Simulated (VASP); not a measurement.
Write the native input for VASP 6.6.1 that does the following.

| Item | Value |
| --- | --- |
| Task | relaxation of cell and atoms |
| Functional | PBE |
| Potentials or basis | VASP PAW PBE potentials, release 64 (B, As) |
| Cutoff | 600 eV |
| k mesh | 9 × 9 × 10 |
| Occupations | gaussian, width 0.1 eV |
| Spin | no spin polarisation |
| Dipole correction | no |
| Further INCAR settings | ALGO = Normal; EDIFF = 1e-06; IBRION = 2; EDIFFG = -0.01; NSW = 100; ISIF = 3 |

The structure of B6As lies in POSCAR:

```
B6As
1.0
    5.4558620302      0.0000000000      0.0000000000
   -2.7279310151      4.7249151177      0.0000000000
    0.0000000000      0.0000000000      3.6882195726
B As
6 1
Direct
    0.3516338067      0.0000000000      0.0000000000
    0.0000000000      0.3516338067      0.0000000000
    0.6483661933      0.6483661933      0.0000000000
    0.6483661933      0.0000000000      0.0000000000
    0.0000000000      0.6483661933      0.0000000000
    0.3516338067      0.3516338067      0.0000000000
    0.0000000000      0.0000000000      0.0000000000
```

The cell was built from a structure type or drawn by symmetry, and may not be a known phase.

These files were run (other wordings do the same):

INCAR

```
PREC = Accurate
ENCUT = 600
EDIFF = 1E-6
ISMEAR = 0
SIGMA = 0.1
LREAL = False
LASPH = True
NELM = 100
ALGO = Normal
ISIF = 3
LWAVE = False
LCHARG = False
GGA = PE
IBRION = 2
NSW = 100
EDIFFG = -0.01
```

KPOINTS

```
regular mesh
0
Gamma
  9 9 10
```

Potentials or basis: VASP PAW PBE potentials, release 64 (B, As).

The run is started by

```sh
$ cat potpaw_PBE.64/B/POTCAR potpaw_PBE.64/As/POTCAR > POTCAR
$ mpirun -np 1 vasp_std > vasp.out
```

Results of the run:

```json
{
  "Relaxed volume": "13.64 Å³/atom",
  "Relaxed cell": "a = 5.466 Å, b = 5.466 Å, c = 3.690 Å, α = 90.00°, β = 90.00°, γ = 120.00°",
  "Space group after relaxing (to 0.1 Å)": "P6/mmm (No. 191)",
  "Energy gained by relaxing": "0.2 meV/atom",
  "Ionic steps": "6",
  "Pressure after relaxing": "0.0 GPa",
  "Band gap on the k mesh": "zero (an odd number of electrons rules out a gap without spin polarisation)"
}
```

Caveat: this functional lacks dispersion, which binds the layers, so the pressure and a relaxed spacing across them are unreliable.

Wall time 2.8 min on 1 thread of Intel(R) Xeon(R) 6975P-C (Granite Rapids) (shared host), peak memory 0.33 GiB.
